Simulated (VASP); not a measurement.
# RbBa3: single point with LDA

The system is RbBa3.

```
CELL_PARAMETERS angstrom
0.00000 5.18116 5.18116
5.18116 0.00000 5.18116
5.18116 5.18116 0.00000
ATOMIC_POSITIONS crystal
Rb 0.00000 0.00000 0.00000
Ba 0.25000 0.25000 0.25000
Ba 0.75000 0.75000 0.75000
Ba 0.50000 0.50000 0.50000
```

```yaml
Program: VASP 6.6.1
Task: single point
Functional: LDA
Potentials_or_basis: VASP PAW LDA potentials, release 64 (Rb_sv, Ba_sv)
Cutoff: 500 eV
k_mesh: 4 × 4 × 4
Occupations: fermi-dirac, width 0.05 eV
Spin: no spin polarisation
Dipole_correction: no
Further_INCAR_settings: ALGO = Normal; EDIFF = 1e-06; NBANDS = 28
```

```yaml
Pressure: -0.9 GPa
Band_gap_on_the_k_mesh: zero (an odd number of electrons rules out a gap without spin polarisation)
```

Levels at points of the mesh, in eV from the Fermi level:
```csv
k point,band 16,band 17,band 18,band 19,band 20,band 21,band 22,band 23
"(0.00, 0.00, 0.00)",-12.03,-2.56,-0.16,-0.16,0.46,0.46,0.46,0.71
"(0.50, 0.00, 0.00)",-12.02,-1.35,-1.08,0.28,0.28,0.36,0.62,0.62
"(0.50, 0.50, 0.00)",-12.02,-0.95,-0.78,-0.65,-0.60,0.72,0.78,0.78
```

It took 90 s on 1 thread of Intel(R) Xeon(R) Processor (Emerald Rapids), on a shared host, peak memory 0.31 GiB.

Caveat: spin-orbit coupling is left out, which moves the levels of the heavy elements.
